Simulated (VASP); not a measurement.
## SiC: single point with r2SCAN

The system is SiC.

```
CELL_PARAMETERS angstrom
0.00000 1.96538 1.96538
1.96538 0.00000 1.96538
1.96538 1.96538 0.00000
ATOMIC_POSITIONS crystal
Si 0.00000 0.00000 0.00000
C 0.25000 0.25000 0.25000
```

| Quantity | Value |
| --- | --- |
| Program | VASP 6.6.1 |
| Task | single point |
| Functional | r2SCAN |
| Potentials or basis | VASP PAW PBE potentials, release 64 (Si, C) |
| Cutoff | 660 eV |
| k mesh | 12 × 12 × 12 |
| Occupations | gaussian, width 0.02 eV |
| Spin | no spin polarisation |

```yaml
Pressure: 124.1 GPa
Band_gap_on_the_k_mesh: 1.47 eV (least direct gap 5.38 eV)
```

Levels at points of the mesh, in eV from the valence-band top:
| k point | band 1 | band 2 | band 3 | band 4 | band 5 | band 6 | band 7 | band 8 |
| --- | --- | --- | --- | --- | --- | --- | --- | --- |
| (0.00, 0.00, 0.00) | -18.84 | 0.00 | 0.00 | 0.00 | 10.55 | 10.55 | 10.55 | 10.88 |
| (0.50, 0.00, 0.00) | -13.91 | -10.70 | -1.13 | -1.13 | 9.24 | 9.24 | 9.25 | 12.91 |
| (0.50, 0.50, 0.00) | -12.10 | -9.20 | -3.91 | -3.91 | 1.47 | 6.24 | 19.26 | 19.26 |

Run time: 50 s on 1 thread of Intel Xeon 8481C, with other jobs on the host, peak memory 0.15 GiB.

Caveat: the cell stands under pressure; the PAW data sets were made with another functional, which shifts forces and pressure a little. A k mesh can miss the band edges.
